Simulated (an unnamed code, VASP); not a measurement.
# Si5Sn: VASP beside the unnamed code

```xyz
6
Lattice="3.0993 0.0000 0.0000 -1.5496 2.6841 0.0000 0.0000 0.0000 12.7660" Properties=species:S:1:pos:R:3 pbc="T T T"
Si    0.0000    1.7894    8.2724
Si    0.0000    1.7894    4.4936
Si    1.5496    0.8947   10.0621
Si    1.5496    0.8947    2.7039
Si    1.5496    0.8947    6.3830
Sn    0.0000    1.7894    0.0000
```

Alike in both runs: task relaxation of cell and atoms; functional PBE; k mesh 12 × 12 × 4; occupations gaussian, width 0.1 eV; no spin polarisation.

|  | VASP | unnamed code |
| --- | --- | --- |
| version | VASP 6.6.1 | unnamed code |
| potentials or method | VASP PAW PBE potentials, release 64 (Si, Sn_d) | scalar-relativistic, plane waves, PAW |
| plane-wave cutoff (eV) | 600 | 420 |
| valence electrons in the cell | 34 | 34 |

VASP gave:

* gap on the k mesh at the Fermi level, each at its own relaxed structure (eV): none
* relaxed volume (Å³/atom): 18.66
* relaxed length of the cell vector where the two differ most in proportion (Å): 3.565

Q: Which values does the unnamed code return?

A: gap on the k mesh at the Fermi level, each at its own relaxed structure (eV): none; relaxed volume (Å³/atom): 18.67; relaxed length of the cell vector where the two differ most in proportion (Å): 3.565.

A gap of «none» marks a metal or a gap that the smearing closes.

Cost of the runs:

|  | VASP | unnamed code |
| --- | --- | --- |
| wall time | not given | 5.3 min |
| run on | 1 core | 1 thread |
| processor | AMD EPYC 9R45 (Zen 5) | Intel Xeon Platinum 8259CL (Skylake/Cascade Lake) |
| launch command | `mpirun -np 1 vasp_std > vasp.out` | `dft run input.yaml --threads 1 --pin off --max-ram 2560MiB --backend cpu --events-out ev --progress --plain --runs-dir out` |

Each time is that of a single run on a host shared with other jobs, which can slow it. The unnamed code's time covers its whole relaxation, of 14 steps. The unnamed code was a development build.
